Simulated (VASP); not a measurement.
Here is a VASP 6.6.1 calculation.

INCAR

```
SYSTEM = W9C8F6
  ALGO = Normal
  EDIFF = 1E-6
  ENCUT = 520
  GGA = CA
  ISIF = 2
  ISMEAR = -1
  LASPH = .True.
  LCHARG = .False.
  LREAL = Auto
  LWAVE = .False.
  NBANDS = 117
  NELM = 80
  PREC = Accurate
  SIGMA = 0.15
```

File KPOINTS:

```
k-points
0
Gamma
  3 3 1
  0 0 0
```

POSCAR

```
W9C8F6
1.0
    5.8006000000      0.0000000000      0.0000000000
   -2.9003000000      5.0234670000      0.0000000000
    0.0000000000      0.0000000000     17.2466500000
W C F
9 8 6
Direct
    0.0000000000      0.0000000000      0.0579822748
    0.0395702238      0.0341795816      0.2116584960
   -0.0000119541      0.4999933313      0.0579822748
   -0.0042628582      0.5196610230      0.2232955386
    0.5000000000      0.0000000000      0.0579822748
    0.5076914140      0.0158655367      0.2133805696
    0.5000052854      0.4999933313      0.0579822748
    0.5054062848      0.5278625300      0.2258525569
    0.0598666728      0.8679662870      0.5024048148
    0.3294032753      0.1909239177      0.1280190646
    0.3414215236      0.2220976071      0.2802399307
    0.3465663966      0.6706523602      0.1291903065
    0.3570958784      0.7174328009      0.2866063844
    0.8380530834      0.1698826727      0.1423464847
    0.8103443273      0.1391867410      0.2930946010
    0.8453043605      0.6843679873      0.1255084321
    0.8691571265      0.7214539281      0.2904216181
    0.2047276705      0.8966118420      0.4060962564
    0.1971400208      1.2275386700      0.4865292680
   -0.2308011548      0.7919231877      0.4529575309
   -0.0323474251      0.5054875448      0.4987403351
    0.3784642391      0.9303932921      0.5385393685
   -0.0373732300      0.9128755101      0.6064945946
```

Potentials or basis: VASP PAW LDA potentials, release 64 (W_sv, C, F).

The run is started by

```bash
$ cat potpaw_LDA.64/W_sv/POTCAR potpaw_LDA.64/C/POTCAR potpaw_LDA.64/F/POTCAR > POTCAR
$ mpirun -np 1 vasp_std > vasp.out
```

(1) Predict the largest force.

(2) Estimate the band gap on the k mesh.

## Answers

(1) 7.151 eV/Å.

(2) zero (bands 100 and 101 overlap by 0.69 eV).

Caveat: the k points lie up to 0.42 Å⁻¹ apart, too coarse for converged energies and pressures of a metal; the atoms stand as in a frame of molecular dynamics; there is no dipole correction, which matters where the two faces differ; spin-orbit coupling is left out, which moves the levels of the heavy elements.

Time and hardware: the LDA single point behind this (23 atoms in its input) took 16 min (wall time) on one MPI rank of Intel Xeon Platinum 8488C (Sapphire Rapids). The host was shared, so the time is rough.
